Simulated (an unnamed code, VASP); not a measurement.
**Two plane-wave programs on InP**

File INCAR:

```
SYSTEM = InP
PREC = Accurate
ENCUT = 400
EDIFF = 1E-6
ISMEAR = 0
SIGMA = 0.02
LREAL = .False.
LASPH = .True.
NELM = 120
ALGO = Normal
ISIF = 2
LWAVE = .False.
LCHARG = .False.
LDIPOL = .True.
IDIPOL = 3
DIPOL = 0.5 0.5 0.500
GGA = CA
NBANDS = 16
GGA_COMPAT = .False.
NELMDL = -8
```

The input KPOINTS:

```
regular mesh
0
Gamma
  9 9 1
  0 0 0
```

The input POSCAR:

```
InP
1.0
    4.3450000000      0.0000000000      0.0000000000
   -2.1725000000      3.7628803794      0.0000000000
    0.0000000000      0.0000000000     28.0000000000
In P
1 1
Direct
    0.3333333333      0.6666666667      0.5153035714
    0.6666666667      0.3333333333      0.4846964286
```

Input for the unnamed code:

```yaml
crystal:
  lattice:
    - [4.345, 0.0, 0.0]
    - [-2.1725, 3.7628803794, 0.0]
    - [0.0, 0.0, 28.0]
  atoms:
    - { symbol: In, position: [0.3333333333, 0.6666666667, 0.5153035714] }
    - { symbol: P, position: [0.6666666667, 0.3333333333, 0.4846964286] }
  periodic: [true, true, false]
basis:
  ecutwfc: 420
kpoints:
  mp_grid: { grid: [9, 9, 1] }
hamiltonian:
  xc: lda
scf:
  occupations: { method: gaussian, width: 0.02 }
output:
  forces: true
  stress: true
  eigenvalues: true
```

Alike in both runs: task single point; functional LDA; k mesh 9 × 9 × 1; occupations gaussian, width 0.02 eV; no spin polarisation.

|  | VASP | unnamed code |
| --- | --- | --- |
| version | VASP 6.6.1 | unnamed code |
| potentials or method | VASP PAW LDA potentials, release 64 (In_d, P), cutoff 400 eV | scalar-relativistic, plane waves, PAW |
| valence electrons in the cell | 18 | 18 |

```csv
,VASP,unnamed code,unnamed code less VASP
gap on the k mesh at the Fermi level (eV),0.99,0.98,-0.016
least direct gap on the mesh (eV),0.99,0.98,-0.016
rms of the force components (eV/Å),0.758,0.754,-0.0045
```

LDA's correlation is that of Perdew and Zunger in VASP and of Perdew and Wang (1992) in the unnamed code. Atom by atom the forces differ by 0.004 eV/Å (rms over components).

How long it took:

|  | unnamed code | VASP |
| --- | --- | --- |
| wall time | 7.9 s | not given |
| run on | 1 thread | 1 core |
| processor | Arm Neoverse V2 | AMD EPYC 7R43 (Zen 3) |
| launch command | `dft run input.yaml --threads 1 --pin off --max-ram 3072MiB --backend cpu --events-out ev --progress --plain --runs-dir out` | `mpirun -np 1 vasp_std > vasp.out` |

Each time is that of a single run on a shared host, so it is rough. A run may also have computed things that aren't shown. The unnamed code was a development build. These times show the scale of the cost.
